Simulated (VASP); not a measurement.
A run of VASP 6.6.1 is set up as follows.

File INCAR:

```
PREC = Accurate
ENCUT = 520
EDIFF = 1E-6
ISMEAR = -1
SIGMA = 0.05
LREAL = F
LASPH = T
NELM = 100
ALGO = Normal
ISIF = 2
LWAVE = F
LCHARG = T
GGA = PE
LELF = T
LVHAR = T
NBANDS = 12
```

The input KPOINTS:

```
Automatic mesh
0
Gamma
  13 13 13
```

The input POSCAR:

```
Sc
1.0
   -1.8479187074      1.8479187074      1.8387250820
    1.8479187074     -1.8479187074      1.8387250820
    1.8295314566      1.8295314566     -1.8387250820
Sc
1
Direct
    0.0000000000      0.0000000000      0.0000000000
```

Potentials or basis: VASP PAW PBE potentials, release 64 (Sc_sv).

Launch:

```sh
$ cat potpaw_PBE.64/Sc_sv/POTCAR > POTCAR
$ mpirun -np 1 vasp_std > vasp.out
```

Question: Predict the pressure.

Answer: 0.0 GPa.

Question: What does it give for the band gap on the k mesh?

Answer: Zero (an odd number of electrons rules out a gap without spin polarisation).

Stress tensor (GPa, compression positive):
```
0.03 0.32 0.00
0.32 0.03 0.00
0.00 0.00 0.03
```

Caveat: the cell differs from its parent crystal (xy shear strain of -1 %).

Time and hardware: the PBE single point behind this took 2 min of wall time on one MPI rank of AMD EPYC 7R13. The host was shared with other jobs.
